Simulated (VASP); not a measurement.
Zr: single point with PBEsol

Crystal: Zr.

```
CELL_PARAMETERS angstrom
3.19000 0.00000 0.00000
-1.59500 2.76262 0.00000
0.00000 0.00000 5.11000
ATOMIC_POSITIONS crystal
Zr 0.33333 0.66667 0.25000
Zr 0.66667 0.33333 0.75000
```

| Property | Result |
| --- | --- |
| Program | VASP 6.6.1 |
| Task | single point |
| Functional | PBEsol |
| Potentials or basis | VASP PAW PBE potentials, release 64 (Zr_sv) |
| Cutoff | 500 eV |
| k mesh | 6 × 6 × 4 |
| Occupations | gaussian, width 0.1 eV |
| Spin | no spin polarisation |
| Dipole correction | no |
| Further INCAR settings | ALGO = Normal; EDIFF = 1e-06; NBANDS = 19 |

```
Pressure               : -0.4 GPa
Band gap on the k mesh : zero (bands 12 and 13 overlap by 0.86 eV)
```

Stress tensor (GPa, compression positive):
```
-0.52  0.00  0.00
 0.00 -0.52  0.00
 0.00  0.00 -0.08
```

Levels at points of the mesh, in eV from the Fermi level:
| k point | band 9 | band 10 | band 11 | band 12 | band 13 | band 14 | band 15 | band 16 |
| --- | --- | --- | --- | --- | --- | --- | --- | --- |
| (0.00, 0.00, 0.00) | -5.78 | -3.18 | 0.83 | 0.83 | 0.93 | 1.22 | 1.55 | 1.55 |
| (0.50, 0.00, 0.00) | -2.73 | -2.61 | -2.30 | -0.16 | 0.51 | 0.74 | 1.45 | 5.11 |
| (0.00, 0.00, 0.50) | -4.03 | -4.03 | -0.03 | -0.03 | 0.74 | 0.74 | 0.74 | 0.74 |
| (0.50, 0.00, 0.50) | -3.02 | -3.02 | -1.18 | -1.18 | 1.72 | 1.72 | 2.25 | 2.25 |

Run time: 12 s on 1 thread of Intel(R) Xeon(R) Processor (Emerald Rapids) (shared host), peak memory 0.16 GiB.

Caveat: the k points lie up to 0.38 Å⁻¹ apart, too coarse for converged energies and pressures of a metal; the PAW data sets were made with another functional, which shifts forces and pressure a little.
